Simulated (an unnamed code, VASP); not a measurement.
# One calculation of WS2, two programs

The input INCAR:

```
SYSTEM = WS2
  PREC = Accurate
  ENCUT = 520
  EDIFF = 1E-6
  ISMEAR = 0
  SIGMA = 0.05
  LREAL = .FALSE.
  LASPH = .TRUE.
  NELM = 60
  ALGO = Normal
  ISIF = 2
  LWAVE = .FALSE.
  LCHARG = .TRUE.
  GGA = PS
  IVDW = 12
  LELF = .TRUE.
  LVHAR = .TRUE.
  NBANDS = 20
```

Contents of KPOINTS:

```
Automatic mesh
0
G
  12 12 12
  0 0 0
```

The input POSCAR:

```
WS2
1.0
    1.5135000000      0.8738196324      6.6839666667
   -1.5135000000      0.8738196324      6.6839666667
    0.0000000000     -1.7476392648      6.6839666667
W S
1 2
Direct
    0.9993605138      0.9993605138      0.9993605138
    0.7554704513      0.7554704513      0.7554704513
    0.5764690349      0.5764690349      0.5764690349
```

Input for the unnamed code:

```yaml
crystal:
  lattice:
    - [1.5135, 0.8738196324, 6.6839666667]
    - [-1.5135, 0.8738196324, 6.6839666667]
    - [0.0, -1.7476392648, 6.6839666667]
  atoms:
    - { symbol: W, position: [0.9993605138, 0.9993605138, 0.9993605138] }
    - { symbol: S, position: [0.7554704513, 0.7554704513, 0.7554704513] }
    - { symbol: S, position: [0.5764690349, 0.5764690349, 0.5764690349] }
basis:
  ecutwfc: 420
kpoints:
  mp_grid: { grid: [12, 12, 12] }
hamiltonian:
  xc: pbesol
  pseudopotentials: { kind: paw, paw: { folder: soft_1 } }
  dispersion: d3bj
scf:
  occupations: { method: gaussian, width: 0.05 }
output:
  forces: true
  stress: true
  eigenvalues: true
```

Alike in both runs: task single point; functional PBEsol; dispersion D3(BJ); k mesh 12 × 12 × 12; occupations gaussian, width 0.05 eV; no spin polarisation.

|  | VASP | unnamed code |
| --- | --- | --- |
| version | VASP 6.6.1 | unnamed code |
| potentials or method | VASP PAW PBE potentials, release 64 (W_sv, S) | scalar-relativistic, plane waves, PAW |
| plane-wave cutoff (eV) | 520 | 420 |
| valence electrons in the cell | 26 | 26 |

```csv
,VASP,unnamed code,unnamed code less VASP
gap on the k mesh at the Fermi level (eV),0.78,0.77,-0.003
least direct gap on the mesh (eV),1.39,1.39,-0.004
pressure (GPa),-12.6,-12.7,-0.10
"traceless stress, the component that is largest in VASP (GPa)",-22.93,-22.91,+0.023
rms of the force components (eV/Å),1.386,1.392,+0.0064
```

VASP's potentials were made for PBE, not for PBEsol, and the unnamed code warns of the same on its side. Atom by atom the forces differ by 0.006 eV/Å (rms over components).

Spin-orbit coupling is off throughout.

Time and hardware:

- unnamed code: 39 s of wall time on 1 thread of an Arm Neoverse N1, started by `dft run input.yaml --threads 1 --pin off --max-ram 2048MiB --backend cpu --events-out ev --progress --plain --runs-dir out`.

Each run was timed once on a shared host, so it is rough. A time includes anything else that the run computed. The unnamed code was a development build.
